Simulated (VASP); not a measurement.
## Be3Cl: single point with PBE

Be3Cl:

```
CELL_PARAMETERS angstrom
1.85552 1.07129 4.92575
-1.85552 1.07129 4.92575
0.00000 -2.14257 4.92575
ATOMIC_POSITIONS crystal
Be 0.63998 0.63998 0.63998
Be 0.36002 0.36002 0.36002
Be 0.00000 0.00000 0.00000
Cl 0.50000 0.50000 0.50000
```

The cell was generated, and may not be a known phase.

```json
{"Program": "VASP 6.6.1", "Task": "single point", "Functional": "PBE", "Potentials or basis": "VASP PAW PBE potentials, release 64 (Be, Cl)", "Cutoff": "600 eV", "k mesh": "6 × 6 × 6", "Occupations": "gaussian, width 0.2 eV", "Spin": "no spin polarisation"}
```

| Quantity | Value |
| --- | --- |
| Pressure | 0.1 GPa |
| Largest force | 0.007 eV/Å |
| Band gap on the k mesh | zero (an odd number of electrons rules out a gap without spin polarisation) |

Forces in eV/Å, atoms in the order of the input:
```
Be   0.000  0.000 -0.007
Be   0.000  0.000  0.007
Be   0.000  0.000  0.000
Cl   0.000  0.000  0.000
```

Stress tensor (GPa, compression positive):
```
0.03 0.00 0.00
0.00 0.03 0.00
0.00 0.00 0.14
```

Levels at points of the mesh, in eV from the Fermi level:
```
           k point  band 5  band 6  band 7  band 8  band 9  band 10
(0.00, 0.00, 0.00)   -2.73    2.72    2.72    2.76    2.76     3.25
(0.50, 0.00, 0.00)   -3.07   -2.03   -0.79    1.98    4.75     6.13
(0.50, 0.50, 0.00)   -3.43   -2.08    0.14    3.40    4.25     4.67
(0.50, 0.50, 0.50)   -2.78    0.39    2.36    2.36    3.51     3.51
```

Wall time 60 s on 1 thread of Intel(R) Xeon(R) Processor (Emerald Rapids) (shared host), peak memory 0.31 GiB.
